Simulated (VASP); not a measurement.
# Al (P6_3/mmc) in VASP: single point with LDA

Aim: the single point of Al with LDA.

All numbers are computed with VASP 6.6.1; they aren't measurements. Logs are shortened: lines on timing, memory, paths and dates and some standing lists are left out, and cuts for length are marked.

## (1) The cell of the first run

The structure is hexagonal, space group P6_3/mmc (No. 194). Conventional cell: a = 2.827 Å, b = 2.827 Å, c = 9.186 Å, α = 90.00°, β = 90.00°, γ = 120.00°. Within 3.7 Å of Al (site symmetry -3m) lie 12 Al at 2.82 to 2.83 Å. Within 3.7 Å of Al (site symmetry -6m2) lie 12 Al at 2.82 to 2.83 Å.

This isn't the form of Al at room conditions, which is fcc.

## (2) Single point, LDA

Input file INCAR:

```
PREC = Accurate
ENCUT = 500
EDIFF = 1E-6
ISMEAR = 0
SIGMA = 0.1
LREAL = F
LASPH = T
NELM = 120
ALGO = Normal
ISIF = 2
LWAVE = F
LCHARG = T
GGA = CA
LELF = T
LVHAR = T
NBANDS = 14
GGA_COMPAT = F
```

Input file KPOINTS:

```
regular mesh
0
Gamma
  9 9 2
```

Input file POSCAR:

```
Al
1.0
    2.8270770242      0.0000000000      0.0000000000
   -1.4135385121      2.4483205214      0.0000000000
    0.0000000000      0.0000000000      9.1859930700
Al
4
Direct
    0.0000000000      0.0000000000      0.0000000000
    0.3333333300      0.6666666700      0.2500000000
    0.0000000000      0.0000000000      0.5000000000
    0.6666666700      0.3333333300      0.7500000000
```

Potentials or basis: VASP PAW LDA potentials, release 64 (Al).

Run with:

```
> cat potpaw_LDA.64/Al/POTCAR > POTCAR
> mpirun -np 1 vasp_std > vasp.out
```

OUTCAR:

```text
PREC = Accurate
   ENCUT = 500
   EDIFF = 1E-6
   ISMEAR = 0
   LREAL = F
   LASPH = T
   NELM = 120
   ISIF = 2
   GGA = CA

 ion  position               nearest neighbor table
   1  0.000  0.000  0.000-   2 2.82   4 2.82   2 2.82   4 2.82   4 2.82   2 2.82
   2  0.333  0.667  0.250-   1 2.82   3 2.82   1 2.82   3 2.82   1 2.82   3 2.82
   3  0.000  0.000  0.500-   2 2.82   4 2.82   2 2.82   4 2.82   4 2.82   2 2.82
   4  0.667  0.333  0.750-   1 2.82   3 2.82   1 2.82   3 2.82   1 2.82   3 2.82

  LATTYP: Found a hexagonal cell.
 ALAT       =     2.8270770242
 C/A-ratio  =     3.2492899880

  Lattice vectors:

 A1 = (   2.8270770242,   0.0000000000,   0.0000000000)
 A2 = (  -1.4135385121,   2.4483205214,   0.0000000000)
 A3 = (   0.0000000000,   0.0000000000,   9.1859930700)

Analysis of symmetry for initial positions (statically):
=====================================================================
 Subroutine PRICEL returns:
 Original cell was already a primitive cell.

 Routine SETGRP: Setting up the symmetry group for a
 hexagonal supercell.

 Subroutine GETGRP returns: Found 24 space group operations
 (whereof 12 operations were pure point group operations)
 out of a pool of 24 trial point group operations.

The static configuration has the point symmetry D_3d.
 The point group associated with its full space group is D_6h.

Analysis of symmetry for dynamics (positions and initial velocities):
=====================================================================
 Subroutine PRICEL returns:
 Original cell was already a primitive cell.

 Routine SETGRP: Setting up the symmetry group for a
 hexagonal supercell.

 Subroutine GETGRP returns: Found 24 space group operations
 (whereof 12 operations were pure point group operations)
 out of a pool of 24 trial point group operations.

The dynamic configuration has the point symmetry D_3d.
 The point group associated with its full space group is D_6h.

 Subroutine INISYM returns: Found 24 space group operations
 (whereof 12 operations are pure point group operations),
 and found     1 'primitive' translations

----------------------------------------------------------------------------------------

                                     Primitive cell

  volume of cell :      63.5817

  direct lattice vectors                    reciprocal lattice vectors
     2.827077024  0.000000000  0.000000000     0.353722234  0.204221627  0.000000000
    -1.413538512  2.448320521  0.000000000     0.000000000  0.408443254  0.000000000
     0.000000000  0.000000000  9.185993070     0.000000000  0.000000000  0.108861393

  length of vectors
     2.827077024  2.827077024  9.185993070     0.408443254  0.408443254  0.108861393

  position of ions in fractional coordinates (direct lattice)
     0.000000000  0.000000000  0.000000000
     0.333333330  0.666666670  0.250000000
     0.000000000  0.000000000  0.500000000
     0.666666670  0.333333330  0.750000000

  ion indices of the primitive-cell ions
   primitive index   ion index
                 1           1
                 2           2
                 3           3
                 4           4

----------------------------------------------------------------------------------------

 KPOINTS: regular mesh

Automatic generation of k-mesh.
 Grid dimensions read from file:
 generate k-points for:    9    9    2

 Generating k-lattice:

  Cartesian coordinates                     Fractional coordinates (reciprocal lattice)
     0.039302470  0.022691292  0.000000000     0.111111111 -0.000000000  0.000000000
     0.000000000  0.045382584  0.000000000     0.000000000  0.111111111  0.000000000
     0.000000000  0.000000000  0.054430696     0.000000000  0.000000000  0.500000000

  Length of vectors
     0.045382584  0.045382584  0.054430696

  Shift w.r.t. Gamma in fractional coordinates (k-lattice)
     0.000000000  0.000000000  0.000000000

 Subroutine IBZKPT returns following result:
 ===========================================

 Found     24 irreducible k-points:

 Following reciprocal coordinates:
            Coordinates               Weight
  0.000000  0.000000  0.000000      1.000000
  0.111111  0.000000  0.000000      6.000000
  0.222222  0.000000  0.000000      6.000000
  0.333333  0.000000  0.000000      6.000000
  0.444444  0.000000  0.000000      6.000000
  0.111111  0.111111  0.000000      6.000000
[... 16 lines left out ...]
  0.333333  0.222222  0.500000     12.000000
  0.333333  0.333333  0.500000      2.000000
   k-points           NKPTS =     24   k-points in BZ     NKDIM =     24   number of bands    NBANDS=     14
   number of dos      NEDOS =    301   number of ions     NIONS =      4
   total plane-waves  NPLWV =  40320
   dimension x,y,z NGX =    24 NGY =   24 NGZ =   70
   dimension x,y,z NGXF=    48 NGYF=   48 NGZF=  140
   ions per type =               4
   NGX,Y,Z   is equivalent  to a cutoff of  14.11, 14.11, 12.67 a.u.
   NGXF,Y,Z  is equivalent  to a cutoff of  28.23, 28.23, 25.34 a.u.
 SYSTEM =  unknown system
   PREC   = accura    normal or accurate (medium, high low for compatibility)
   ISTART =      0    job   : 0-new  1-cont  2-samecut
   ICHARG =      2    charge: 1-file 2-atom 10-const
   ISPIN  =      1    spin polarized calculation?
   LNONCOLLINEAR =      F non collinear calculations
   LSORBIT =      F    spin-orbit coupling
   LASPH  =      T    aspherical Exc in radial PAW
   ENCUT  =  500.0 eV  36.75 Ry    6.06 a.u.   5.15  5.15 16.75*2*pi/ulx,y,z
   NELM   =    120;   NELMIN=  2; NELMDL= -5     # of ELM steps
   EDIFF  = 0.1E-05   stopping-criterion for ELM
   LREAL  =      F    real-space projection
   EDIFFG = 0.1E-04   stopping-criterion for IOM
   NSW    =      0    number of steps for IOM
   IBRION =     -1    ionic relax: 0-MD 1-quasi-New 2-CG
   NFREE  =      0    steps in history (QN), initial steepest desc. (CG)
   ISIF   =      2    stress and relaxation
   ISYM   =      2    0-nonsym 1-usesym 2-fastsym
   POTIM  = 0.5000    time-step for ionic-motion
   TEBEG  =    0.0;   TEEND  =   0.0 temperature during run
   PSTRESS=    0.0 pullay stress
   NELECT =      12.0000    total number of electrons
   NUPDOWN=      -1.0000    fix difference up-down
   EMIN   =  10.00;   EMAX   =-10.00  energy-range for DOS
   EFERMI =   0.00;   METHOD = LEGACY
   ISMEAR =     0;   SIGMA  =   0.10  broadening in eV -4-tet -1-fermi 0-gaus
   EFERMI_NEDOS =   21; number of points for ismear=-14 and -15
   IALGO  =     38    algorithm
   IMIX   =      4    mixing-type and parameters
     AMIX     =   0.40;   BMIX     =  1.00
     AMIX_MAG =   1.60;   BMIX_MAG =  1.00
  volume/ion in A,a.u.               =      15.90       107.27
  Fermi-wavevector in a.u.,A,eV,Ry     =   0.939055  1.774557 11.997959  0.881825
  Thomas-Fermi vector in A             =   2.066329
   LORBIT       =      0    0 simple, 1 ext, 2 COOP (PROOUT), +10 PAW based schemes
   GGA     = CA    functional components
   LHFCALC =     F    Hartree Fock is set to
   AEXX    =    0.0000 exact exchange contribution
   IVDW    =     0    specifies the selected vdW correction
   LEPSILON=     F    determine dielectric tensor
   LRPA    =     F    only Hartree local field effects (RPA)
 non-spin polarized calculation
 Gauss-broadening in eV      SIGMA  =   0.10
  energy-cutoff  :      500.00
  volume of cell :       63.58
 maximum number of plane-waves:      1631
 NGX is ok and might be reduce to    24

 number of electron      12.0000000 magnetization

 Free energy of the ion-electron system (eV)
  ---------------------------------------------------
  ext. energy  EPLUGINS =         0.00000000
  ---------------------------------------------------
  free energy    TOTEN  =       -16.63243571 eV

  energy without entropy =      -16.62140188  energy(sigma->0) =      -16.62691879

 E-fermi :   8.1193     XC(G=0): -10.4837

 val. band max:        8.0695249532   @ k =   0.3333   0.1111   0.0000
 cond. band min:       8.1839735356   @ k =   0.1111   0.1111   0.5000
 fundamental gap:      0.1144485824
 Fermi energy:         8.1193460392

 k-point     1 :       0.0000    0.0000    0.0000
  band No.  band energies     occupation
      1      -3.1775      2.00000
      2      -1.4404      2.00000
      3      -1.4368      2.00000
      4       3.5127      2.00000
      5       3.8016      2.00000
      6      11.7733      0.00000
      7      11.7881      0.00000
      8      18.9447      0.00000
      9      18.9447      0.00000
     10      19.1392      0.00000
     11      19.1392      0.00000
     12      20.1260      0.00000
     13      20.1369      0.00000
     14      20.3251      0.00000

 k-point     2 :       0.1111    0.0000    0.0000
  band No.  band energies     occupation
      1      -2.8738      2.00000
      2      -1.1406      2.00000
      3      -1.1369      2.00000
      4       3.7930      2.00000
      5       4.0972      2.00000
      6      11.9995      0.00000
      7      12.0331      0.00000
      8      15.3101      0.00000
      9      16.7029      0.00000
     10      16.8036      0.00000
     11      16.9778      0.00000
     12      18.4354      0.00000
     13      18.4493      0.00000
     14      18.5688      0.00000
[... 343 lines left out ...]
      1       2.8913      2.00000
      2       2.8913      2.00000
      3       5.3662      2.00000
      4       5.3662      2.00000
      5       6.2875      2.00000
      6       6.2875      2.00000
      7       7.9819      1.94803
      8       7.9819      1.94803
      9       9.0040      0.00000
     10       9.0040      0.00000
     11      11.4789      0.00000
     12      11.4789      0.00000
     13      12.9758      0.00000
     14      12.9758      0.00000

 k-point    24 :       0.3333    0.3333    0.5000
  band No.  band energies     occupation
      1       5.0558      2.00000
      2       5.0558      2.00000
      3       5.2054      2.00000
      4       5.2054      2.00000
      5       5.2479      2.00000
      6       5.2479      2.00000
      7       7.9948      1.92180
      8       7.9948      1.92180
      9       8.6286      0.00000
     10       8.6286      0.00000
     11       9.3223      0.00000
     12       9.3223      0.00000
     13      14.4733      0.00000
     14      14.4733      0.00000

------------------------ aborting loop because EDIFF is reached ----------------------------------------

  FORCE on cell =-STRESS in cart. coord.  units (eV):
  Direction    XX          YY          ZZ          XY          YZ          ZX
  --------------------------------------------------------------------------------------
  -------------------------------------------------------------------------------------
  Total        0.3516662      0.3516662     -0.7229948      0.0000000      0.0000000      0.0000000
  in kB        8.8615396      8.8615396    -18.2185461      0.0000000      0.0000000      0.0000000
  external PRESSURE =      -0.1651556 kB  Pullay stress =       0.0000000 kB

 VOLUME and BASIS-vectors are now :
 -----------------------------------------------------------------------------
  energy-cutoff  :      500.00
  volume of cell :       63.58
      direct lattice vectors                 reciprocal lattice vectors
     2.827077024  0.000000000  0.000000000     0.353722234  0.204221627  0.000000000
    -1.413538512  2.448320521  0.000000000     0.000000000  0.408443254  0.000000000
     0.000000000  0.000000000  9.185993070     0.000000000  0.000000000  0.108861393

 POSITION                                       TOTAL-FORCE (eV/Angst)
 -----------------------------------------------------------------------------------
      0.00000      0.00000      0.00000        -0.000000      0.000000     -0.000000
     -0.00000      1.63221      2.29650         0.000000      0.000000     -0.000000
      0.00000      0.00000      4.59300        -0.000000      0.000000     -0.000000
      1.41354      0.81611      6.88949        -0.000000      0.000000      0.000000
 -----------------------------------------------------------------------------------
    total drift:                               -0.000000      0.000000     -0.000000

  FREE ENERGIE OF THE ION-ELECTRON SYSTEM (eV)
  ---------------------------------------------------
  free  energy   TOTEN  =       -16.6324357083 eV

  energy  without entropy=      -16.6214018774  energy(sigma->0) =      -16.62691879
```

It took 12 s on 1 thread of Intel Xeon 8481C, shared host; peak memory 0.16 GiB.

What came out:

* Free energy: -16.6324 eV
* Pressure: 0.0 GPa
* Band gap on the k mesh: zero (bands 6 and 7 overlap by 5.40 eV)

The gap in the log of VASP goes by the Fermi energy; the results here count the filled bands.